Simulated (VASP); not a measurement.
GaAs:

```
Ga As
1.0
     0.00000    2.87509    2.87509
     2.87509    0.00000    2.87509
     2.87509    2.87509    0.00000
Ga As
1 1
Direct
  0.00000 0.00000 0.00000
  0.75000 0.75000 0.75000
```

- Program: VASP 6.6.1
- Task: relaxation of cell and atoms
- Functional: LDA
- Potentials or basis: VASP PAW LDA potentials, release 64 (Ga_d, As)
- Cutoff: 500 eV
- k mesh: 12 × 12 × 12
- Occupations: gaussian, width 0.1 eV
- Spin: no spin polarisation

At the start: pressure -4.6 GPa; volume 23.77 Å³/atom.

Problem. Where does the relaxation end?

Solution. Over 3 steps the energy falls by 25.7 meV/atom and the volume is 22.08 Å³/atom (-7.1 %); space group F-43m (No. 216, to 0.1 Å) before and after.

Step by step:
| step | energy change (eV) | largest force (eV/Å) | pressure (GPa) | volume (Å³) |
| --- | --- | --- | --- | --- |
| 1 | 0.0000 | 0.0000 | -4.58 | 47.53 |
| 2 | -0.0440 | 0.0000 | 2.10 | 43.01 |
| 3 | -0.0515 | 0.0000 | 0.00 | 44.17 |

Final structure:
```
Ga As
1.0
     0.00000    2.80562    2.80562
     2.80562    0.00000    2.80562
     2.80562    2.80562    0.00000
Ga As
1 1
Direct
  0.00000 0.00000 0.00000
  0.75000 0.75000 0.75000
```

The LDA cell relaxation behind this (2 atoms in its input) took 2.5 min of wall time on one MPI rank of Intel Xeon 8481C. Command: `mpirun -np 1 vasp_std > vasp.out`. The host was shared, so the time is rough.
